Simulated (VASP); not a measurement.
# Fe (Im-3m) in VASP: further runs

The runs below take Fe through single point, with r2SCAN.

All numbers are computed with VASP 6.6.1; they aren't measurements. Logs are shortened: lines on timing, memory, paths and dates and some standing lists are left out, and cuts for length are marked.

**1. The cell of the first run**

It takes space group Im-3m (No. 229, cubic). Conventional cell: a = 2.910 Å, b = 2.910 Å, c = 2.910 Å, α = 90.00°, β = 90.00°, γ = 90.00°. Within 3.3 Å of Fe (site symmetry m-3m) lie 14 Fe at 2.52 to 2.91 Å.

**2. Single point, r2SCAN**

POSCAR reads:

```
Fe
1.0
   -2.9100000000      2.9100000000      2.9100000000
    1.4550000000     -1.4550000000      1.4550000000
    1.4550000000      1.4550000000     -1.4550000000
Fe
2
Direct
    0.0000000000      0.0000000000      0.0000000000
    0.5000000000      0.0000000000      0.0000000000
```

INCAR.step1 reads:

```
PREC = Accurate
ENCUT = 520
ISMEAR = -1
SIGMA = 0.1
LREAL = F
LASPH = T
NELM = 100
NBANDS = 15
GGA = PE
ALGO = Normal
EDIFF = 1E-4
LWAVE = T
LCHARG = F
```

INCAR.step2 reads:

```
PREC = Accurate
ENCUT = 520
EDIFF = 1E-6
ISMEAR = -1
SIGMA = 0.1
LREAL = F
LASPH = T
NELM = 100
ALGO = Normal
ISIF = 2
LWAVE = F
LCHARG = T
METAGGA = R2SCAN
LMIXTAU = T
LELF = T
LVHAR = T
NBANDS = 15
ISTART = 1
```

KPOINTS reads:

```
regular mesh
0
Gamma
  7 14 14
```

Potentials or basis: VASP PAW PBE potentials, release 64 (Fe).

On the command line:

```
cat potpaw_PBE.64/Fe/POTCAR > POTCAR
cp INCAR.step1 INCAR
mpirun -np 1 vasp_std > vasp.out
cp INCAR.step2 INCAR
mpirun -np 1 vasp_std > vasp.out
```

OUTCAR:

```text
PREC = Accurate
   ENCUT = 520
   EDIFF = 1E-6
   ISMEAR = -1
   LREAL = F
   LASPH = T
   NELM = 100
   ISIF = 2
   METAGGA = R2SCAN
   ISTART = 1

 ion  position               nearest neighbor table
   1  0.000  0.000  0.000-   2 2.52   2 2.52   2 2.52   2 2.52   2 2.91   2 2.91   2 2.91   2 2.91

   2  0.500  0.000  0.000-   1 2.52   1 2.52   1 2.52   1 2.52   1 2.91   1 2.91   1 2.91   1 2.91

  LATTYP: Found a base centered orthorhombic cell.
 ALAT       =     2.9100000000
 B/A-ratio  =     1.4142135624
 C/A-ratio  =     1.4142135624

  Lattice vectors:

 A1 = (   1.4550000000,  -1.4550000000,   1.4550000000)
 A2 = (   1.4550000000,   1.4550000000,  -1.4550000000)
 A3 = (   0.0000000000,   2.9100000000,   2.9100000000)

Analysis of symmetry for initial positions (statically):
=====================================================================
 Subroutine PRICEL returns following result:

  LATTYP: Found a body centered cubic cell.
 ALAT       =     2.9100000000

  Lattice vectors:

 A1 = (  -1.4550000000,   1.4550000000,   1.4550000000)
 A2 = (   1.4550000000,  -1.4550000000,   1.4550000000)
 A3 = (   1.4550000000,   1.4550000000,  -1.4550000000)

   2 primitive cells build up your supercell.

 Routine SETGRP: Setting up the symmetry group for a
 base centered orthorhombic supercell.

 Subroutine GETGRP returns: Found  8 space group operations
 (whereof  8 operations were pure point group operations)
 out of a pool of  8 trial point group operations.

The static configuration has the point symmetry D_2h.

Analysis of symmetry for dynamics (positions and initial velocities):
=====================================================================
 Subroutine PRICEL returns following result:

  LATTYP: Found a body centered cubic cell.
 ALAT       =     2.9100000000

  Lattice vectors:

 A1 = (  -1.4550000000,   1.4550000000,   1.4550000000)
 A2 = (   1.4550000000,  -1.4550000000,   1.4550000000)
 A3 = (   1.4550000000,   1.4550000000,  -1.4550000000)

   2 primitive cells build up your supercell.

 Routine SETGRP: Setting up the symmetry group for a
 base centered orthorhombic supercell.

 Subroutine GETGRP returns: Found  8 space group operations
 (whereof  8 operations were pure point group operations)
 out of a pool of  8 trial point group operations.

The dynamic configuration has the point symmetry D_2h.

 Subroutine INISYM returns: Found  8 space group operations
 (whereof  8 operations are pure point group operations),
 and found     2 'primitive' translations

----------------------------------------------------------------------------------------

                                     Primitive cell

  volume of cell :      12.3211

  direct lattice vectors                    reciprocal lattice vectors
    -1.455000000  1.455000000  1.455000000     0.000000000  0.343642612  0.343642612
     1.455000000 -1.455000000  1.455000000     0.343642612  0.000000000  0.343642612
     1.455000000  1.455000000 -1.455000000     0.343642612  0.343642612  0.000000000

  length of vectors
     2.520133925  2.520133925  2.520133925     0.485984042  0.485984042  0.485984042

  position of ions in fractional coordinates (direct lattice)
     0.000000000  0.000000000  0.000000000

  ion indices of the primitive-cell ions
   primitive index   ion index
                 1           1

----------------------------------------------------------------------------------------

 KPOINTS: regular mesh

Automatic generation of k-mesh.
 Grid dimensions read from file:
 generate k-points for:    7   14   14

 Generating k-lattice:

  Cartesian coordinates                     Fractional coordinates (reciprocal lattice)
     0.000000000  0.024545901  0.024545901     0.142857143  0.000000000  0.000000000
     0.024545901  0.000000000  0.024545901     0.000000000  0.071428571  0.000000000
     0.024545901  0.024545901  0.000000000     0.000000000  0.000000000  0.071428571

  Length of vectors
     0.034713146  0.034713146  0.034713146

  Shift w.r.t. Gamma in fractional coordinates (k-lattice)
     0.000000000  0.000000000  0.000000000

 Subroutine IBZKPT returns following result:
 ===========================================

 Found    228 irreducible k-points:

 Following reciprocal coordinates:
            Coordinates               Weight
  0.000000  0.000000  0.000000      1.000000
  0.142857  0.000000  0.000000      2.000000
  0.285714  0.000000  0.000000      2.000000
  0.428571  0.000000  0.000000      2.000000
  0.000000  0.071429  0.000000      8.000000
  0.142857  0.071429  0.000000      8.000000
[... 16 lines left out ...]
  0.428571  0.357143  0.000000      8.000000
 -0.428571  0.357143  0.000000      8.000000
 [... further k-points ...]
   k-points           NKPTS =    228   k-points in BZ     NKDIM =    228   number of bands    NBANDS=     15
   number of dos      NEDOS =    301   number of ions     NIONS =      2
   total plane-waves  NPLWV =  16000
   dimension x,y,z NGX =    40 NGY =   20 NGZ =   20
   dimension x,y,z NGXF=    80 NGYF=   40 NGZF=   40
   ions per type =               2
   NGX,Y,Z   is equivalent  to a cutoff of  13.19, 13.19, 13.19 a.u.
   NGXF,Y,Z  is equivalent  to a cutoff of  26.39, 26.39, 26.39 a.u.
 SYSTEM =  unknown system
   PREC   = accura    normal or accurate (medium, high low for compatibility)
   ISTART =      1    job   : 0-new  1-cont  2-samecut
   ICHARG =      0    charge: 1-file 2-atom 10-const
   ISPIN  =      1    spin polarized calculation?
   LNONCOLLINEAR =      F non collinear calculations
   LSORBIT =      F    spin-orbit coupling
   LASPH  =      T    aspherical Exc in radial PAW
   ENCUT  =  520.0 eV  38.22 Ry    6.18 a.u.   9.37  4.69  4.69*2*pi/ulx,y,z
   NELM   =    100;   NELMIN=  2; NELMDL=  0     # of ELM steps
   EDIFF  = 0.1E-05   stopping-criterion for ELM
   LREAL  =      F    real-space projection
   EDIFFG = 0.1E-04   stopping-criterion for IOM
   NSW    =      0    number of steps for IOM
   IBRION =     -1    ionic relax: 0-MD 1-quasi-New 2-CG
   NFREE  =      0    steps in history (QN), initial steepest desc. (CG)
   ISIF   =      2    stress and relaxation
   ISYM   =      2    0-nonsym 1-usesym 2-fastsym
   POTIM  = 0.5000    time-step for ionic-motion
   TEBEG  =    0.0;   TEEND  =   0.0 temperature during run
   PSTRESS=    0.0 pullay stress
   NELECT =      16.0000    total number of electrons
   NUPDOWN=      -1.0000    fix difference up-down
   EMIN   =  10.00;   EMAX   =-10.00  energy-range for DOS
   EFERMI =   0.00;   METHOD = LEGACY
   ISMEAR =    -1;   SIGMA  =   0.10  broadening in eV -4-tet -1-fermi 0-gaus
   EFERMI_NEDOS =   21; number of points for ismear=-14 and -15
   IALGO  =     38    algorithm
   IMIX   =      4    mixing-type and parameters
     AMIX     =   0.40;   BMIX     =  1.00
     AMIX_MAG =   1.60;   BMIX_MAG =  1.00
  volume/ion in A,a.u.               =      12.32        83.15
  Fermi-wavevector in a.u.,A,eV,Ry     =   1.417605  2.678885 27.342313  2.009603
  Thomas-Fermi vector in A             =   2.538817
   LORBIT       =      0    0 simple, 1 ext, 2 COOP (PROOUT), +10 PAW based schemes
   METAGGA = R2SCAN    functional components
   LHFCALC =     F    Hartree Fock is set to
   AEXX    =    0.0000 exact exchange contribution
   IVDW    =     0    specifies the selected vdW correction
   LEPSILON=     F    determine dielectric tensor
   LRPA    =     F    only Hartree local field effects (RPA)
 non-spin polarized calculation
  energy-cutoff  :      520.00
  volume of cell :       24.64
 maximum number of plane-waves:       698
 NGX is ok and might be reduce to    40
   NGX = 19   NGY =  9   NGZ =  9

 number of electron      15.9999989 magnetization

 Free energy of the ion-electron system (eV)
  ---------------------------------------------------
  ext. energy  EPLUGINS =         0.00000000
  ---------------------------------------------------
  free energy    TOTEN  =       -26.12744310 eV

  energy without entropy =      -25.88581992  energy(sigma->0) =      -26.00663151

 E-fermi :   4.9543     XC(G=0): -13.7849

 val. band max:        4.9533485363   @ k =   0.1429  -0.3571   0.1429
 cond. band min:       4.9565012645   @ k =   0.1429   0.4286   0.3571
 fundamental gap:      0.0031527281
 Fermi energy:         4.9543204845

 k-point     1 :       0.0000    0.0000    0.0000
  band No.  band energies     occupation
      1      -3.4781      2.00000
      2       0.7397      2.00000
      3       2.3379      2.00000
      4       3.4021      2.00000
      5       3.4021      2.00000
      6       3.4021      2.00000
      7       4.9099      1.21832
      8       4.9864      0.84104
      9       4.9864      0.84103
     10       5.1771      0.19457
     11       5.3378      0.04228
     12       5.9445      0.00010
     13      12.3302      0.00000
     14      23.4263      0.00000
     15      25.1480      0.00000

 k-point     2 :       0.1429    0.0000    0.0000
  band No.  band energies     occupation
      1      -3.2706      2.00000
      2       0.6648      2.00000
      3       2.3873      2.00000
      4       3.3458      2.00000
      5       3.3953      2.00000
      6       3.5094      2.00000
      7       4.6408      1.91662
      8       4.9292      1.12471
      9       4.9408      1.06730
     10       4.9908      0.81937
     11       5.1623      0.22211
     12       5.7937      0.00045
     13      13.4180      0.00000
     14      23.6771      0.00000
     15      25.4997      0.00000
[... 365 lines left out ...]
      3       2.4056      2.00000
      4       2.6324      2.00000
      5       3.1426      2.00000
      6       3.2325      2.00000
      7       4.7516      1.76718
      8       4.8880      1.31975
      9       5.1337      0.28529
     10       5.2765      0.07670
     11       5.3274      0.04684
     12       8.8839      0.00000
     13      12.9594      0.00000
     14      17.1411      0.00000
     15      17.4811      0.00000

 k-point    24 :      -0.4286    0.3571    0.0000
  band No.  band energies     occupation
      1      -0.1347      2.00000
      2       1.9041      2.00000
      3       2.4361      2.00000
      4       2.7413      2.00000
      5       2.7473      2.00000
      6       2.9123      2.00000
      7       4.6466      1.91186
      8       4.9990      0.78045
      9       5.1245      0.30834
     10       5.1702      0.20696
     11       5.4150      0.01977
     12      10.6809      0.00000
     13      12.4650      0.00000
     14      14.8756      0.00000
     15      19.3176      0.00000

 [... further k-points ...]
[... 5 lines left out ...]
  --------------------------------------------------------------------------------------
  -------------------------------------------------------------------------------------
  Total       -5.4892224     -5.4892510     -5.4892510      0.0000000      0.0000076      0.0000000
  in kB     -356.8966271   -356.8984855   -356.8984855      0.0000000      0.0004926      0.0000000
  external PRESSURE =    -356.8978660 kB  Pullay stress =       0.0000000 kB

 VOLUME and BASIS-vectors are now :
 -----------------------------------------------------------------------------
  energy-cutoff  :      520.00
  volume of cell :       24.64
      direct lattice vectors                 reciprocal lattice vectors
    -2.910000000  2.910000000  2.910000000     0.000000000  0.171821306  0.171821306
     1.455000000 -1.455000000  1.455000000     0.343642612  0.000000000  0.343642612
     1.455000000  1.455000000 -1.455000000     0.343642612  0.343642612  0.000000000

 POSITION                                       TOTAL-FORCE (eV/Angst)
 -----------------------------------------------------------------------------------
      0.00000      0.00000      0.00000        -0.000000      0.000000     -0.000000
     -1.45500      1.45500      1.45500         0.000000     -0.000000      0.000000
 -----------------------------------------------------------------------------------
    total drift:                               -0.000000     -0.000000      0.000000

  FREE ENERGIE OF THE ION-ELECTRON SYSTEM (eV)
  ---------------------------------------------------
  free  energy   TOTEN  =       -26.1274431000 eV

  energy  without entropy=      -25.8858199172  energy(sigma->0) =      -26.00663151
```

Wall time 1.8 min (1 thread of Intel Xeon 6975P-C (Granite Rapids), shared host); peak memory 0.2 GiB.

Results:

- Free energy: -26.1274 eV
- Pressure: -35.7 GPa
- Band gap on the k mesh: zero (bands 8 and 9 overlap by 1.49 eV)

Levels at points of the mesh, in eV from the Fermi level:
| k point | band 4 | band 5 | band 6 | band 7 | band 8 | band 9 | band 10 | band 11 | band 12 | band 13 |
| --- | --- | --- | --- | --- | --- | --- | --- | --- | --- | --- |
| (0.00, 0.00, 0.00) | -1.55 | -1.55 | -1.55 | -0.04 | 0.03 | 0.03 | 0.22 | 0.38 | 0.99 | 7.38 |
| (0.00, 0.50, 0.00) | -2.62 | -0.04 | -0.04 | 0.22 | 0.22 | 0.38 | 0.38 | 0.99 | 0.99 | 7.38 |
| (0.00, 0.50, 0.50) | -2.62 | -0.04 | 0.22 | 0.38 | 0.74 | 0.74 | 0.74 | 0.99 | 7.38 | 9.86 |

Caveat: the cell stands under tension; the PAW data sets were made with another functional, which shifts forces and pressure a little; the run has no spin polarisation. Spin polarisation is off, so any magnetic state and its effect on volume and gap are missing.

**3. Single point, r2SCAN, collinear spin, ferromagnetic start**

POSCAR is that of step 2.

INCAR.step1 reads:

```
PREC = Accurate
ENCUT = 520
ISMEAR = -1
SIGMA = 0.1
LREAL = False
LASPH = True
NELM = 150
ISPIN = 2
MAGMOM = 4 4
LMAXMIX = 4
NBANDS = 19
GGA = PE
ALGO = Normal
EDIFF = 1E-4
LWAVE = True
LCHARG = False
```

INCAR.step2 reads:

```
PREC = Accurate
ENCUT = 520
EDIFF = 1E-6
ISMEAR = -1
SIGMA = 0.1
LREAL = False
LASPH = True
NELM = 150
ALGO = Normal
ISIF = 2
LWAVE = False
LCHARG = False
ISPIN = 2
MAGMOM = 4 4
LORBIT = 11
LMAXMIX = 4
METAGGA = R2SCAN
LMIXTAU = True
NBANDS = 19
ISTART = 1
```

KPOINTS is that of step 2.

Potentials or basis: VASP PAW PBE potentials, release 64 (Fe).

On the command line:

```
cat potpaw_PBE.64/Fe/POTCAR > POTCAR
cp INCAR.step1 INCAR
mpirun -np 1 vasp_std > vasp.out
cp INCAR.step2 INCAR
mpirun -np 1 vasp_std > vasp.out
```

Run time: 4.7 min. Hardware: 1 thread of Intel Xeon 6975P-C (Granite Rapids), shared host; peak memory 0.27 GiB.

The run converged. Its results:

- Free energy: -28.7130 eV
- Pressure: -6.7 GPa
- Net moment: 5.44 μB per cell
- Site moments: Fe +2.80 μB
- Valence electrons inside the program's atomic spheres: Fe 7.11

Levels at points of the mesh, in eV from the Fermi level:
Spin up:
| k point | band 9 | band 10 | band 11 | band 12 | band 13 | band 14 |
| --- | --- | --- | --- | --- | --- | --- |
| (0.00, 0.00, 0.00) | -1.99 | -1.88 | -0.79 | 0.47 | 6.35 | 18.27 |
| (0.00, 0.50, 0.00) | -0.79 | -0.79 | 0.47 | 0.47 | 6.35 | 6.35 |
| (0.00, 0.50, 0.50) | -1.03 | -0.79 | 0.47 | 6.35 | 9.51 | 9.51 |
Spin down:
```
           k point  band 1  band 2  band 3  band 4  band 5  band 6  band 7  band 8  band 9  band 10
(0.00, 0.00, 0.00)   -8.95   -3.34   -0.95   -0.10    0.38    0.38    0.38    2.31    2.48     2.48
(0.00, 0.50, 0.00)   -3.34   -3.34   -0.95   -0.95   -0.10   -0.10    2.31    2.31    2.74     2.74
(0.00, 0.50, 0.50)   -3.34   -2.47   -2.47   -0.95   -0.10    2.31    2.74    2.96    2.96     2.96
```

Caveat: the cell stands under tension; the PAW data sets were made with another functional, which shifts forces and pressure a little.

**4. Single point, r2SCAN, collinear spin, antiferromagnetic start**

POSCAR is that of step 3.

INCAR.step1 reads:

```
SYSTEM = Fe
PREC     = Accurate       ! precision mode
ENCUT    = 520            ! plane-wave cutoff, eV
ISMEAR   = -1             ! smearing method
SIGMA    = 0.1            ! smearing width, eV
LREAL    = .FALSE.        ! projectors in reciprocal space
LASPH    = .TRUE.         ! aspherical terms in the spheres
NELM     = 150            ! most SCF steps
ISPIN    = 2              ! spin polarisation
MAGMOM   = 4 -4           ! initial moments
LMAXMIX  = 4              ! l up to which the mixer works
NBANDS   = 19             ! bands
GGA      = PE             ! functional
ALGO     = Normal         ! electronic algorithm
EDIFF    = 1E-4           ! SCF threshold, eV
LWAVE    = .TRUE.         ! write WAVECAR
LCHARG   = .FALSE.        ! write CHGCAR
```

INCAR.step2 reads:

```
SYSTEM = Fe
PREC     = Accurate       ! precision mode
ENCUT    = 520            ! plane-wave cutoff, eV
EDIFF    = 1E-6           ! SCF threshold, eV
ISMEAR   = -1             ! smearing method
SIGMA    = 0.1            ! smearing width, eV
LREAL    = .FALSE.        ! projectors in reciprocal space
LASPH    = .TRUE.         ! aspherical terms in the spheres
NELM     = 150            ! most SCF steps
ALGO     = Normal         ! electronic algorithm
ISIF     = 2              ! what is computed and relaxed
LWAVE    = .FALSE.        ! write WAVECAR
LCHARG   = .TRUE.         ! write CHGCAR
ISPIN    = 2              ! spin polarisation
MAGMOM   = 4 -4           ! initial moments
LORBIT   = 11             ! projections on sites
LMAXMIX  = 4              ! l up to which the mixer works
METAGGA  = R2SCAN         ! meta-GGA
LMIXTAU  = .TRUE.       
LELF     = .TRUE.         ! ELF
LVHAR    = .TRUE.       
NBANDS   = 19             ! bands
ISTART   = 1
```

KPOINTS reads:

```
regular mesh
0
G
  7 14 14
  0 0 0
```

On the command line:

```
cat potpaw_PBE.64/Fe/POTCAR > POTCAR
cp INCAR.step1 INCAR
mpirun -np 1 vasp_std > vasp.out
cp INCAR.step2 INCAR
mpirun -np 1 vasp_std > vasp.out
```

Wall time 5.4 min (1 thread of Intel Xeon 6975P-C (Granite Rapids), shared host); peak memory 0.28 GiB.

Results (log left out):

```
Free energy                                           : -27.9878 eV
Pressure                                              : -7.6 GPa
Band gap on the k mesh                                : zero (filled and empty bands overlap)
Net moment                                            : 0.00 μB per cell
Site moments                                          : Fe +2.71, -2.71 μB
Valence electrons inside the program's atomic spheres : Fe 7.11
```

Stress tensor (GPa, compression positive):
```
-7.00  0.00  0.00
 0.00 -7.87  8.64
 0.00  8.64 -7.87
```

Levels at points of the mesh, in eV from the Fermi level:
Spin up:
```tsv
k point	band 4	band 5	band 6	band 7	band 8	band 9	band 10	band 11	band 12	band 13
(0.00, 0.00, 0.00)	-2.80	-2.54	-2.40	-1.29	-1.02	-0.18	1.52	1.88	2.17	7.13
(0.00, 0.50, 0.00)	-2.96	-2.05	-1.47	-0.29	-0.01	0.06	1.45	1.80	2.30	6.97
(0.00, 0.50, 0.50)	-3.68	-0.85	-0.42	-0.12	0.64	1.05	1.05	2.17	7.17	9.21
```
Spin down:
```
           k point  band 5  band 6  band 7  band 8  band 9  band 10  band 11  band 12
(0.00, 0.00, 0.00)   -2.54   -2.40   -1.29   -1.02   -0.18     1.52     1.88     2.17
(0.00, 0.50, 0.00)   -2.05   -1.47   -0.29   -0.01    0.06     1.45     1.80     2.30
(0.00, 0.50, 0.50)   -0.85   -0.42   -0.12    0.64    1.05     1.05     2.17     7.17
```

Caveat: the cell stands under tension; the antiferromagnetic order is the one typed at the start, and another may lie lower; the PAW data sets were made with another functional, which shifts forces and pressure a little.

(Part 1 of 2 ends here.)

The gap in the log of VASP goes by the Fermi energy; the results here count the filled bands.